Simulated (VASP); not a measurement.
Here is a VASP 6.6.1 calculation.

The input INCAR:

```
SYSTEM = Nb2SiO3
  PREC = Accurate
  ENCUT = 600
  EDIFF = 1E-7
  ISMEAR = 0
  SIGMA = 0.15
  LREAL = .False.
  LASPH = .True.
  NELM = 120
  ALGO = Normal
  ISIF = 3
  LWAVE = .False.
  LCHARG = .False.
  GGA = PE
  IBRION = 2
  NSW = 36
  EDIFFG = -0.08
  GGA_COMPAT = .False.
  NELMIN = 4
```

KPOINTS

```
Automatic mesh
0
Gamma
  3 3 3
  0 0 0
```

File POSCAR:

```
Nb2SiO3
1.0
    4.8106491900      0.0000000000      0.0000000000
   -2.4053245900      4.1661444000      0.0000000000
    0.0000000000      0.0000000000      3.7241225300
Nb Si O
2 1 3
Direct
    0.6666666700      0.3333333300      0.0000000000
    0.3333333300      0.6666666700      0.0000000000
    0.0000000000      0.0000000000      0.0000000000
    0.0000000000      0.5000000000      0.5000000000
    0.5000000000      0.5000000000      0.5000000000
    0.5000000000      0.0000000000      0.5000000000
```

Potentials or basis: VASP PAW PBE potentials, release 64 (Nb_sv, Si, O).

Launch:

```console
$ cat potpaw_PBE.64/Nb_sv/POTCAR potpaw_PBE.64/Si/POTCAR potpaw_PBE.64/O/POTCAR > POTCAR
$ mpirun -np 1 vasp_std > vasp.out
```

(1) Estimate the relaxed volume.

(2) What does it give for the relaxed cell?

Results:

(1) 11.99 Å³/atom.

(2) a = 5.183 Å, b = 5.183 Å, c = 3.092 Å, α = 90.00°, β = 90.00°, γ = 120.00°.

Caveat: the k points lie up to 0.68 Å⁻¹ apart in the final cell; a cell axis changed by over 15 % at a fixed basis, so the end point is rough.

The PBE cell relaxation behind this (6 atoms in its input) took 3.1 min of wall time on one MPI rank of Intel Xeon 8259CL. The host was shared with other jobs, which can slow a run.
